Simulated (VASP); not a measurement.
Set up this calculation in VASP 6.6.1, as the native input.

| Item | Value |
| --- | --- |
| Task | single point |
| Functional | PBE |
| Potentials or basis | VASP PAW PBE potentials, release 64 (Zr_sv, Si) |
| Cutoff | 500 eV |
| k mesh | 4 × 4 × 4 |
| Occupations | gaussian, width 0.1 eV |
| Spin | collinear spin |
| Starting moments | [1.0, 1.0, 1.0, 0.0] μB |
| Dipole correction | no |
| Further INCAR settings | ALGO = Normal; EDIFF = 1e-06; NBANDS = 32 |

The structure of Zr3Si lies in POSCAR:

```
Zr3Si
1.0
    0.0000000000      3.4172329846      3.4172329846
    3.4172329846      0.0000000000      3.4172329846
    3.4172329846      3.4172329846      0.0000000000
Zr Si
3 1
Direct
    0.2500000000      0.2500000000      0.2500000000
    0.7500000000      0.7500000000      0.7500000000
    0.5000000000      0.5000000000      0.5000000000
    0.0000000000      0.0000000000      0.0000000000
```

The cell was generated, and may not be a known phase.

The input as run:

INCAR

```
PREC = Accurate
ENCUT = 500
EDIFF = 1E-6
ISMEAR = 0
SIGMA = 0.1
LREAL = F
LASPH = T
NELM = 200
ALGO = Normal
ISIF = 2
LWAVE = F
LCHARG = F
ISPIN = 2
MAGMOM = 1 1 1 0
LORBIT = 11
LMAXMIX = 4
GGA = PE
NBANDS = 32
GGA_COMPAT = F
```

KPOINTS

```
Automatic mesh
0
Gamma
  4 4 4
```

Potentials or basis: VASP PAW PBE potentials, release 64 (Zr_sv, Si).

Launch:

```sh
$ cat potpaw_PBE.64/Zr_sv/POTCAR potpaw_PBE.64/Si/POTCAR > POTCAR
$ mpirun -np 1 vasp_std > vasp.out
```

It gave:

```yaml
Pressure: 0.3 GPa
Net_moment: 1.62 μB per cell
Site_moments: Zr +0.22, +0.60 (each value once); Si -0.01 μB
Valence_electrons_inside_the_program's_atomic_spheres: Zr 9.89, 10.10 (each value once); Si 1.55
```

Caveat: the k points lie up to 0.40 Å⁻¹ apart.

It took 43 s on 1 thread of Intel Xeon 8481C (shared host), peak memory 0.24 GiB.
